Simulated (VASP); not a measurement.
# GaP (F-43m) in VASP: settings compared

The runs below take GaP through single point, with PBE, r2SCAN.

Program: VASP 6.6.1. These are calculated values, not measurements. Logs are shortened: lines on timing, memory, paths and dates and some standing lists are left out, and cuts for length are marked.

## 1. The cell of the first run

Symmetry: F-43m, No. 216, cubic system. The conventional cell has a = 5.452 Å, b = 5.452 Å, c = 5.452 Å, α = 90.00°, β = 90.00°, γ = 90.00°. Within 3.1 Å of Ga (site symmetry -43m) lie 4 P at 2.36 Å. Within 3.1 Å of P (site symmetry -43m) lie 4 Ga at 2.36 Å.

## 2. Single point, PBE

The input, INCAR:

```
PREC = Accurate ; ENCUT = 500
EDIFF = 1E-6 ; ISMEAR = 0
SIGMA = 0.01 ; LREAL = False
LASPH = True ; NELM = 120
ALGO = Normal ; ISIF = 2
LWAVE = False ; LCHARG = False
GGA = PE ; NBANDS = 16
GGA_COMPAT = False
```

The input, KPOINTS:

```
Automatic mesh
0
Gamma
  7 7 7
```

The input, POSCAR:

```
GaP
1.0
    0.0000000000      2.7258120000      2.7258120000
    2.7258120000      0.0000000000      2.7258120000
    2.7258120000      2.7258120000      0.0000000000
Ga P
1 1
Direct
    0.0000000000      0.0000000000      0.0000000000
    0.2500000000      0.2500000000      0.2500000000
```

Potentials or basis: VASP PAW PBE potentials, release 64 (Ga_d, P).

Command:

```console
$ cat potpaw_PBE.64/Ga_d/POTCAR potpaw_PBE.64/P/POTCAR > POTCAR
$ mpirun -np 1 vasp_std > vasp.out
```

OUTCAR:

```text
PREC = Accurate
   ENCUT = 500
   EDIFF = 1E-6
   ISMEAR = 0
   LREAL = False
   LASPH = True
   NELM = 120
   ISIF = 2
   GGA = PE

 ion  position               nearest neighbor table
   1  0.000  0.000  0.000-   2 2.36   2 2.36   2 2.36   2 2.36
   2  0.250  0.250  0.250-   1 2.36   1 2.36   1 2.36   1 2.36

  LATTYP: Found a face centered cubic cell.
 ALAT       =     5.4516240000

  Lattice vectors:

 A1 = (   0.0000000000,   2.7258120000,   2.7258120000)
 A2 = (   2.7258120000,   0.0000000000,   2.7258120000)
 A3 = (   2.7258120000,   2.7258120000,   0.0000000000)

Analysis of symmetry for initial positions (statically):
=====================================================================
 Subroutine PRICEL returns:
 Original cell was already a primitive cell.

 Routine SETGRP: Setting up the symmetry group for a
 face centered cubic supercell.

 Subroutine GETGRP returns: Found 24 space group operations
 (whereof 24 operations were pure point group operations)
 out of a pool of 48 trial point group operations.

The static configuration has the point symmetry T_d .

Analysis of symmetry for dynamics (positions and initial velocities):
=====================================================================
 Subroutine PRICEL returns:
 Original cell was already a primitive cell.

 Routine SETGRP: Setting up the symmetry group for a
 face centered cubic supercell.

 Subroutine GETGRP returns: Found 24 space group operations
 (whereof 24 operations were pure point group operations)
 out of a pool of 48 trial point group operations.

The dynamic configuration has the point symmetry T_d .

 Subroutine INISYM returns: Found 24 space group operations
 (whereof 24 operations are pure point group operations),
 and found     1 'primitive' translations

----------------------------------------------------------------------------------------

                                     Primitive cell

  volume of cell :      40.5058

  direct lattice vectors                    reciprocal lattice vectors
     0.000000000  2.725812000  2.725812000    -0.183431579  0.183431579  0.183431579
     2.725812000  0.000000000  2.725812000     0.183431579 -0.183431579  0.183431579
     2.725812000  2.725812000  0.000000000     0.183431579  0.183431579 -0.183431579

  length of vectors
     3.854880299  3.854880299  3.854880299     0.317712815  0.317712815  0.317712815

  position of ions in fractional coordinates (direct lattice)
     0.000000000  0.000000000  0.000000000
     0.250000000  0.250000000  0.250000000

  ion indices of the primitive-cell ions
   primitive index   ion index
                 1           1
                 2           2

----------------------------------------------------------------------------------------

 KPOINTS: Automatic mesh

Automatic generation of k-mesh.
 Grid dimensions read from file:
 generate k-points for:    7    7    7

 Generating k-lattice:

  Cartesian coordinates                     Fractional coordinates (reciprocal lattice)
    -0.026204511  0.026204511  0.026204511     0.142857143  0.000000000  0.000000000
     0.026204511 -0.026204511  0.026204511     0.000000000  0.142857143  0.000000000
     0.026204511  0.026204511 -0.026204511     0.000000000  0.000000000  0.142857143

  Length of vectors
     0.045387545  0.045387545  0.045387545

  Shift w.r.t. Gamma in fractional coordinates (k-lattice)
     0.000000000  0.000000000  0.000000000

 Subroutine IBZKPT returns following result:
 ===========================================

 Found     20 irreducible k-points:

 Following reciprocal coordinates:
            Coordinates               Weight
  0.000000  0.000000  0.000000      1.000000
  0.142857  0.000000  0.000000      8.000000
  0.285714  0.000000  0.000000      8.000000
  0.428571  0.000000  0.000000      8.000000
  0.142857  0.142857  0.000000      6.000000
  0.285714  0.142857  0.000000     24.000000
[... 12 lines left out ...]
 -0.428571  0.428571  0.142857     24.000000
 -0.285714  0.428571  0.142857     24.000000
   k-points           NKPTS =     20   k-points in BZ     NKDIM =     20   number of bands    NBANDS=     16
   number of dos      NEDOS =    301   number of ions     NIONS =      2
   total plane-waves  NPLWV =  21952
   dimension x,y,z NGX =    28 NGY =   28 NGZ =   28
   dimension x,y,z NGXF=    56 NGYF=   56 NGZF=   56
   ions per type =               1   1
   NGX,Y,Z   is equivalent  to a cutoff of  12.08, 12.08, 12.08 a.u.
   NGXF,Y,Z  is equivalent  to a cutoff of  24.15, 24.15, 24.15 a.u.
 SYSTEM =  unknown system
   PREC   = accura    normal or accurate (medium, high low for compatibility)
   ISTART =      0    job   : 0-new  1-cont  2-samecut
   ICHARG =      2    charge: 1-file 2-atom 10-const
   ISPIN  =      1    spin polarized calculation?
   LNONCOLLINEAR =      F non collinear calculations
   LSORBIT =      F    spin-orbit coupling
   LASPH  =      T    aspherical Exc in radial PAW
   ENCUT  =  500.0 eV  36.75 Ry    6.06 a.u.   7.03  7.03  7.03*2*pi/ulx,y,z
   NELM   =    120;   NELMIN=  2; NELMDL= -5     # of ELM steps
   EDIFF  = 0.1E-05   stopping-criterion for ELM
   LREAL  =      F    real-space projection
   EDIFFG = 0.1E-04   stopping-criterion for IOM
   NSW    =      0    number of steps for IOM
   IBRION =     -1    ionic relax: 0-MD 1-quasi-New 2-CG
   NFREE  =      0    steps in history (QN), initial steepest desc. (CG)
   ISIF   =      2    stress and relaxation
   ISYM   =      2    0-nonsym 1-usesym 2-fastsym
   POTIM  = 0.5000    time-step for ionic-motion
   TEBEG  =    0.0;   TEEND  =   0.0 temperature during run
   PSTRESS=    0.0 pullay stress
   NELECT =      18.0000    total number of electrons
   NUPDOWN=      -1.0000    fix difference up-down
   EMIN   =  10.00;   EMAX   =-10.00  energy-range for DOS
   EFERMI =   0.00;   METHOD = LEGACY
   ISMEAR =     0;   SIGMA  =   0.01  broadening in eV -4-tet -1-fermi 0-gaus
   EFERMI_NEDOS =   21; number of points for ismear=-14 and -15
   IALGO  =     38    algorithm
   IMIX   =      4    mixing-type and parameters
     AMIX     =   0.40;   BMIX     =  1.00
     AMIX_MAG =   1.60;   BMIX_MAG =  1.00
  volume/ion in A,a.u.               =      20.25       136.67
  Fermi-wavevector in a.u.,A,eV,Ry     =   1.249280  2.360797 21.234618  1.560700
  Thomas-Fermi vector in A             =   2.383328
   LORBIT       =      0    0 simple, 1 ext, 2 COOP (PROOUT), +10 PAW based schemes
   GGA     = PE    functional components
   LHFCALC =     F    Hartree Fock is set to
   AEXX    =    0.0000 exact exchange contribution
   IVDW    =     0    specifies the selected vdW correction
   LEPSILON=     F    determine dielectric tensor
   LRPA    =     F    only Hartree local field effects (RPA)
 non-spin polarized calculation
 Gauss-broadening in eV      SIGMA  =   0.01
  energy-cutoff  :      500.00
  volume of cell :       40.51
 maximum number of plane-waves:      1040
   NGX = 13   NGY = 13   NGZ = 13

 number of electron      18.0000016 magnetization

 Free energy of the ion-electron system (eV)
  ---------------------------------------------------
  ext. energy  EPLUGINS =         0.00000000
  ---------------------------------------------------
  free energy    TOTEN  =        -9.11272237 eV

  energy without entropy =       -9.11272237  energy(sigma->0) =       -9.11272237

 E-fermi :   4.7720     XC(G=0):  -9.8293

 val. band max:        4.6479294297   @ k =   0.0000   0.0000   0.0000
 cond. band min:       6.2392642998   @ k =   0.4286   0.4286   0.0000
 fundamental gap:      1.5913348701
 Fermi energy:         4.7720454770

 k-point     1 :       0.0000    0.0000    0.0000
  band No.  band energies     occupation
      1      -9.9041      2.00000
      2      -9.9041      2.00000
      3      -9.9041      2.00000
      4      -9.8047      2.00000
      5      -9.8047      2.00000
      6      -7.8395      2.00000
[... 8 lines left out ...]
     15      14.4336      0.00000
     16      14.4336      0.00000

 k-point     2 :       0.1429    0.0000    0.0000
  band No.  band energies     occupation
      1      -9.9215      2.00000
      2      -9.8981      2.00000
      3      -9.8981      2.00000
      4      -9.8047      2.00000
      5      -9.8047      2.00000
      6      -7.5765      2.00000
[... 8 lines left out ...]
     15      13.7151      0.00000
     16      14.5281      0.00000

 k-point     3 :       0.2857    0.0000    0.0000
  band No.  band energies     occupation
      1      -9.9566      2.00000
      2      -9.8867      2.00000
      3      -9.8867      2.00000
      4      -9.8025      2.00000
      5      -9.8025      2.00000
      6      -6.8472      2.00000
[... 8 lines left out ...]
     15      13.8375      0.00000
     16      14.4278      0.00000

 k-point     4 :       0.4286    0.0000    0.0000
  band No.  band energies     occupation
      1      -9.9819      2.00000
      2      -9.8802      2.00000
      3      -9.8802      2.00000
      4      -9.7981      2.00000
      5      -9.7981      2.00000
      6      -5.9600      2.00000
[... 8 lines left out ...]
     15      15.6093      0.00000
     16      15.6093      0.00000

 k-point     5 :       0.1429    0.1429    0.0000
  band No.  band energies     occupation
      1      -9.9324      2.00000
      2      -9.8924      2.00000
      3      -9.8924      2.00000
      4      -9.8100      2.00000
      5      -9.8006      2.00000
      6      -7.4892      2.00000
[... 8 lines left out ...]
     15      14.7519      0.00000
     16      15.0416      0.00000

 k-point     6 :       0.2857    0.1429    0.0000
  band No.  band energies     occupation
      1      -9.9596      2.00000
      2      -9.8825      2.00000
      3      -9.8800      2.00000
      4      -9.8135      2.00000
      5      -9.7969      2.00000
      6      -6.9118      2.00000
[... 8 lines left out ...]
     15      14.9232      0.00000
     16      16.0244      0.00000

 k-point     7 :       0.4286    0.1429    0.0000
  band No.  band energies     occupation
      1      -9.9821      2.00000
      2      -9.8769      2.00000
      3      -9.8720      2.00000
      4      -9.8097      2.00000
      5      -9.7946      2.00000
      6      -6.0269      2.00000
[... 8 lines left out ...]
     15      16.0067      0.00000
     16      16.2325      0.00000

 k-point     8 :      -0.4286    0.1429    0.0000
  band No.  band energies     occupation
      1      -9.9874      2.00000
      2      -9.8761      2.00000
      3      -9.8717      2.00000
      4      -9.8026      2.00000
      5      -9.7984      2.00000
      6      -5.6128      2.00000
[... 8 lines left out ...]
     15      15.2337      0.00000
     16      16.4769      0.00000

 k-point     9 :      -0.2857    0.1429    0.0000
  band No.  band energies     occupation
      1      -9.9721      2.00000
      2      -9.8789      2.00000
      3      -9.8788      2.00000
      4      -9.8059      2.00000
      5      -9.7999      2.00000
      6      -6.3351      2.00000
[... 8 lines left out ...]
     15      15.5477      0.00000
     16      16.5854      0.00000
[... 96 lines left out ...]
 k-point    15 :       0.4286    0.4286    0.0000
  band No.  band energies     occupation
      1     -10.0169      2.00000
      2      -9.8424      2.00000
      3      -9.8424      2.00000
      4      -9.8382      2.00000
      5      -9.7840      2.00000
      6      -5.2014      2.00000
[... 8 lines left out ...]
     15      16.7985      0.00000
     16      18.4598      0.00000

 k-point    16 :      -0.4286    0.4286    0.0000
  band No.  band energies     occupation
      1     -10.0153      2.00000
      2      -9.8481      2.00000
      3      -9.8421      2.00000
      4      -9.8329      2.00000
      5      -9.7864      2.00000
      6      -4.8562      2.00000
[... 8 lines left out ...]
     15      16.1315      0.00000
     16      18.2175      0.00000

 k-point    17 :       0.4286    0.2857    0.1429
  band No.  band energies     occupation
      1      -9.9806      2.00000
      2      -9.8736      2.00000
      3      -9.8671      2.00000
      4      -9.8171      2.00000
      5      -9.7944      2.00000
      6      -6.2353      2.00000
[... 8 lines left out ...]
     15      16.6545      0.00000
     16      17.2078      0.00000

 k-point    18 :      -0.4286    0.2857    0.1429
  band No.  band energies     occupation
      1      -9.9924      2.00000
      2      -9.8718      2.00000
      3      -9.8582      2.00000
      4      -9.8136      2.00000
      5      -9.7964      2.00000
      6      -5.4256      2.00000
[... 8 lines left out ...]
     15      16.1127      0.00000
     16      17.7977      0.00000

 k-point    19 :      -0.4286    0.4286    0.1429
  band No.  band energies     occupation
      1     -10.0068      2.00000
      2      -9.8575      2.00000
      3      -9.8462      2.00000
      4      -9.8267      2.00000
      5      -9.7899      2.00000
      6      -5.0809      2.00000
[... 8 lines left out ...]
     15      16.9492      0.00000
     16      18.1002      0.00000

 k-point    20 :      -0.2857    0.4286    0.1429
  band No.  band energies     occupation
      1     -10.0012      2.00000
      2      -9.8657      2.00000
      3      -9.8468      2.00000
      4      -9.8194      2.00000
      5      -9.7958      2.00000
      6      -4.8943      2.00000
[... 8 lines left out ...]
     15      16.1526      0.00000
     16      18.6798      0.00000

------------------------ aborting loop because EDIFF is reached ----------------------------------------

  FORCE on cell =-STRESS in cart. coord.  units (eV):
  Direction    XX          YY          ZZ          XY          YZ          ZX
  --------------------------------------------------------------------------------------
  -------------------------------------------------------------------------------------
  Total        0.5975365      0.5975365      0.5975365     -0.0000000      0.0000000     -0.0000000
  in kB       23.6350922     23.6350922     23.6350922     -0.0000000      0.0000000     -0.0000000
  external PRESSURE =      23.6350922 kB  Pullay stress =       0.0000000 kB

 VOLUME and BASIS-vectors are now :
 -----------------------------------------------------------------------------
  energy-cutoff  :      500.00
  volume of cell :       40.51
      direct lattice vectors                 reciprocal lattice vectors
     0.000000000  2.725812000  2.725812000    -0.183431579  0.183431579  0.183431579
     2.725812000  0.000000000  2.725812000     0.183431579 -0.183431579  0.183431579
     2.725812000  2.725812000  0.000000000     0.183431579  0.183431579 -0.183431579

 POSITION                                       TOTAL-FORCE (eV/Angst)
 -----------------------------------------------------------------------------------
      0.00000      0.00000      0.00000         0.000000      0.000000      0.000000
      1.36291      1.36291      1.36291        -0.000000     -0.000000     -0.000000
 -----------------------------------------------------------------------------------
    total drift:                                0.000001      0.000001      0.000001

  FREE ENERGIE OF THE ION-ELECTRON SYSTEM (eV)
  ---------------------------------------------------
  free  energy   TOTEN  =        -9.1127223659 eV

  energy  without entropy=       -9.1127223659  energy(sigma->0) =       -9.11272237
```

It took 11 s on 1 thread of Intel Xeon (Emerald Rapids), shared host; peak memory 0.16 GiB.

What came out:

- Free energy: -9.1127 eV
- Pressure: 2.4 GPa
- Band gap on the k mesh: 1.59 eV (least direct gap 1.82 eV)

Levels at points of the mesh, in eV from the valence-band top:
```
           k point  band 6  band 7  band 8  band 9  band 10  band 11  band 12  band 13
(0.00, 0.00, 0.00)  -12.49    0.00    0.00    0.00     1.82     3.89     3.89     3.89
```

Caveat: an odd mesh through Γ misses points on the zone boundary, where band edges can lie.

## 3. Single point, r2SCAN

POSCAR is that of step 2.

The input, INCAR.step1:

```
ALGO     = Normal         # electronic algorithm
EDIFF    = 1E-5           # SCF threshold, eV
ENCUT    = 550            # plane-wave cutoff, eV
GGA      = PE             # functional
GGA_COMPAT= F            
ISMEAR   = 0              # smearing method
LASPH    = T              # aspherical terms in the spheres
LCHARG   = F              # write CHGCAR
LREAL    = F              # projectors in reciprocal space
LWAVE    = T              # write WAVECAR
NBANDS   = 16             # bands
NELM     = 120            # most SCF steps
PREC     = Accurate       # precision mode
SIGMA    = 0.01           # smearing width, eV
```

The input, INCAR.step2:

```
ALGO     = Normal         # electronic algorithm
EDIFF    = 1E-6           # SCF threshold, eV
ENCUT    = 550            # plane-wave cutoff, eV
GGA_COMPAT= F            
ISIF     = 2              # what is computed and relaxed
ISMEAR   = 0              # smearing method
ISTART   = 1            
LASPH    = T              # aspherical terms in the spheres
LCHARG   = T              # write CHGCAR
LELF     = T              # ELF
LMIXTAU  = T            
LREAL    = F              # projectors in reciprocal space
LVHAR    = T            
LWAVE    = F              # write WAVECAR
METAGGA  = R2SCAN         # meta-GGA
NBANDS   = 16             # bands
NELM     = 120            # most SCF steps
PREC     = Accurate       # precision mode
SIGMA    = 0.01           # smearing width, eV
```

The input, KPOINTS:

```
k-points
0
Gamma
  7 7 7
```

Potentials or basis: VASP PAW PBE potentials, release 64 (Ga_d, P).

Command:

```console
$ cat potpaw_PBE.64/Ga_d/POTCAR potpaw_PBE.64/P/POTCAR > POTCAR
$ cp INCAR.step1 INCAR
$ mpirun -np 1 vasp_std > vasp.out
$ cp INCAR.step2 INCAR
$ mpirun -np 1 vasp_std > vasp.out
```

It took 3.1 min on 1 thread of Intel Xeon (Emerald Rapids), shared host; peak memory 0.17 GiB.

Results (log left out):

| Property | Result |
| --- | --- |
| Free energy | -21.4599 eV |
| Pressure | -0.1 GPa |
| Band gap on the k mesh | 1.85 eV (least direct gap 2.34 eV) |

Levels at points of the mesh, in eV from the valence-band top:
```csv
k point,band 5,band 6,band 7,band 8,band 9,band 10,band 11,band 12,band 13,band 14
"(0.00, 0.00, 0.00)",-14.88,-13.02,0.00,0.00,0.00,2.34,4.19,4.19,4.19,9.46
```

Caveat: the PAW data sets were made with another functional, which shifts forces and pressure a little; an odd mesh through Γ misses points on the zone boundary, where band edges can lie.
